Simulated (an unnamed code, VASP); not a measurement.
# Two plane-wave programs on WS2

Contents of INCAR:

```
PREC     = Accurate       # precision mode
ENCUT    = 400            # plane-wave cutoff, eV
EDIFF    = 1E-6           # SCF threshold, eV
ISMEAR   = 0              # smearing method
SIGMA    = 0.04           # smearing width, eV
LREAL    = False          # projectors in reciprocal space
LASPH    = True           # aspherical terms in the spheres
NELM     = 120            # most SCF steps
ALGO     = Normal         # electronic algorithm
ISIF     = 2              # what is computed and relaxed
LWAVE    = False          # write WAVECAR
LCHARG   = False          # write CHGCAR
LDIPOL   = True         
IDIPOL   = 3            
DIPOL    = 0.5 0.5 0.371
GGA      = PS             # functional
NBANDS   = 20             # bands
GGA_COMPAT= False        
NELMDL   = -8
```

File KPOINTS:

```
regular mesh
0
Gamma
  12 12 1
```

POSCAR

```
WS2
1.0
    3.2033500027      0.0000000000      0.0000000000
   -1.6016750014      2.7741824796      0.0000000000
    0.0000000000      0.0000000000     24.5400000000
S W
2 1
Direct
    0.6666666667      0.3333333333      0.3074566567
    0.6666666667      0.3333333333      0.4338811021
    0.3333333333      0.6666666667      0.3706913101
```

Input for the unnamed code:

```yaml
crystal:
  lattice:
    - [3.2033500027, 0.0, 0.0]
    - [-1.6016750014, 2.7741824796, 0.0]
    - [0.0, 0.0, 24.54]
  atoms:
    - { symbol: S, position: [0.6666666667, 0.3333333333, 0.3074566567] }
    - { symbol: W, position: [0.3333333333, 0.6666666667, 0.3706913101] }
    - { symbol: S, position: [0.6666666667, 0.3333333333, 0.4338811021] }
basis:
  ecutwfc: 420
kpoints:
  mp_grid: { grid: [12, 12, 1] }
hamiltonian:
  xc: pbesol
  pseudopotentials: { kind: paw, paw: { folder: soft_1 } }
scf:
  occupations: { method: gaussian, width: 0.04 }
  n_extra_bands: 7
  max_iter: 160
output:
  forces: true
  eigenvalues: true
  write_density: true
  write_potential: true
  elf: true
  volumetric_format: npy
efield:
  axis: 3
  dipole_correction: true
```

Alike in both runs: task single point; functional PBEsol; k mesh 12 × 12 × 1; occupations gaussian, width 0.04 eV; no spin polarisation.

|  | VASP | unnamed code |
| --- | --- | --- |
| version | VASP 6.6.1 | unnamed code |
| potentials or method | VASP PAW PBE potentials, release 64 (S, W_sv), cutoff 400 eV | scalar-relativistic, plane waves, PAW |
| valence electrons in the cell | 26 | 26 |

VASP gave:

- gap on the k mesh at the Fermi level (eV): 1.61
- least direct gap on the mesh (eV): 1.70
- rms of the force components (eV/Å): 0.037

Task: What did the unnamed code give for the same quantities?

Result: gap on the k mesh at the Fermi level (eV): 1.60; least direct gap on the mesh (eV): 1.70; rms of the force components (eV/Å): 0.047.

VASP's potentials were made for PBE, not for PBEsol, and the unnamed code warns of the same on its side. The unnamed code's warnings: xc potential rough in thin density.

Neither program's run includes spin-orbit coupling.

Run times:

|  | unnamed code | VASP |
| --- | --- | --- |
| wall time | 5.7 s | not given |
| run on | 2 threads | 1 core |
| processor | Intel Xeon Platinum 8259CL (Skylake/Cascade Lake) | AMD EPYC 7R43 (Zen 3) |
| launch command | `dft run input.yaml --threads 2 --pin off --max-ram 5120MiB --backend cpu --events-out ev --progress --plain --runs-dir out` | `mpirun -np 1 vasp_std > vasp.out` |

Each run was timed once on a host shared with other jobs, which can slow it. A time includes anything else that the run computed. The unnamed code was a development build. These times show the scale of the cost.
